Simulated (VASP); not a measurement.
Crystal: CsPbBr3.

```
Pb Cs Br
1.0
     5.87000    0.00000    0.00000
     0.00000    5.87000    0.00000
     0.00000    0.00000    5.87000
Pb Cs Br
1 1 3
Direct
  0.50000 0.50000 0.50000
  0.00000 0.00000 0.00000
  0.50000 0.50000 0.00000
  0.50000 0.00000 0.50000
  0.00000 0.50000 0.50000
```

Base run:

```yaml
Program: VASP 6.6.1
Functional: PBE
Potentials_or_basis: VASP PAW PBE potentials, release 64 (Pb_d, Cs_sv, Br)
Cutoff: 500 eV
k_mesh: 4 × 4 × 4
Occupations: fermi-dirac, width 0.02 eV
Spin: no spin polarisation
```

Its results: band gap on the k mesh 1.53 eV; pressure 1.5 GPa.

Q: The run is repeated on the same cell with these changes: k mesh from 4 × 4 × 4 to 2 × 2 × 2; occupations from fermi-dirac, width 0.02 eV to gaussian, width 0.01 eV. What comes out?

A: Band gap on the k mesh 1.47 eV; pressure 2.8 GPa.

Caveats: some runs use coarse meshes; spin-orbit coupling is left out, which moves the levels of the heavy elements.

A k mesh can miss the band edges.

Run times: of two timed runs behind this (PBE single point; inputs of 5 atoms), the shorter took 26 s of wall time and the longer 1.9 min, on one MPI rank of Intel Xeon (Emerald Rapids) or Intel Xeon 8481C. Launch command: `mpirun -np 1 vasp_std > vasp.out`. The hosts were shared with other jobs, which can slow a run.
